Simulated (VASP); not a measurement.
Runs of VASP 6.6.1 on Os. The structure is that of space group P6_3/mmc (No. 194), or close to it. The cells are those of the table. 

```csv
task,level,cell,k mesh,cutoff (eV),smearing,grid for exact exchange (PRECFOCK),share of exact exchange,screening parameter,gap on the mesh (eV),pressure (GPa)
single point,r2SCAN,"a = 2.734, b = 2.734, c = 4.320 Å, angles 90.0, 90.0, 120.0°, 2 atoms",9 × 9 × 5,660,fermi-dirac 0.1 eV,-,-,-,none,1.9
single point,HF,"a = 2.734, b = 2.734, c = 4.320 Å, angles 90.0, 90.0, 120.0°, 2 atoms",6 × 6 × 3,520,fermi-dirac 0.05 eV,Normal,1,-,none,-4.8
single point,PBE exchange alone,"a = 2.734, b = 2.734, c = 4.320 Å, angles 90.0, 90.0, 120.0°, 2 atoms",11 × 11 × 6,520,fermi-dirac 0.05 eV,-,-,-,none,(a)
single point,HF,"a = 2.788, b = 2.788, c = 4.404 Å, angles 90.0, 90.0, 120.0°, 2 atoms",6 × 6 × 3,520,fermi-dirac 0.05 eV,Normal,1,-,none,(b)
single point,HF,"a = 2.716, b = 2.716, c = 4.291 Å, angles 90.0, 90.0, 120.0°, 2 atoms",6 × 6 × 3,520,fermi-dirac 0.05 eV,Normal,1,-,none,5.2
relaxation of cell and atoms,HSE06,"relaxed from a = 2.734, b = 2.734, c = 4.320 Å, angles 90.0, 90.0, 120.0°, 2 atoms",6 × 6 × 3,600,fermi-dirac 0.05 eV,Normal,0.25,0.2079 1/Å,none,0.0
single point,PBE,"a = 2.734, b = 2.734, c = 4.320 Å, angles 90.0, 90.0, 120.0°, 2 atoms",5 × 5 × 3,520,fermi-dirac 0.05 eV,-,-,-,none,9.6
single point,RPBE+D4,"a = 2.731, b = 2.731, c = 4.320 Å, angles 90.0, 90.0, 120.0°, 2 atoms",11 × 11 × 6,520,fermi-dirac 0.05 eV,-,-,-,none,-0.3
single point,PBE exchange alone,"a = 2.752, b = 2.752, c = 4.348 Å, angles 90.0, 90.0, 120.0°, 2 atoms",11 × 11 × 6,520,fermi-dirac 0.05 eV,-,-,-,none,(c)
```

Alike in all rows: potentials or basis VASP PAW PBE potentials, release 64 (Os); no spin polarisation.

Q: Fill in the values left out.

A: (a) 46.8; (b) -28.5; (c) 37.1.

Caveats: some runs use coarse meshes; spin-orbit coupling is left out, which moves the levels of the heavy elements; the PAW data sets were made with another functional, which shifts forces and pressure a little (at least some runs); the cell stands under pressure (at least some runs); the dispersion term is far too large for a dense solid, which distorts pressure and volume (at least some runs).

A k mesh can miss the band edges, and the runs leave out spin-orbit coupling on Os.

A gap of «none» marks levels without a gap at the run's occupations.

Run times: 9 timed runs behind this (inputs of 2 atoms) took 12 s to 55 min of wall time each (median 2.1 min), on one MPI rank of various AMD EPYC and Intel Xeon processors. For example: PBE single point, 12 s; RPBE+D4 single point, 52 s; r2SCAN single point, 2.1 min; HF single point (3 runs), 21 to 36 min each; HSE06 cell relaxation, 55 min. Launch command: `mpirun -np 1 vasp_std > vasp.out`. The times give a sense of scale, and aren't a controlled comparison. The hosts were shared with other jobs, which can slow a run.
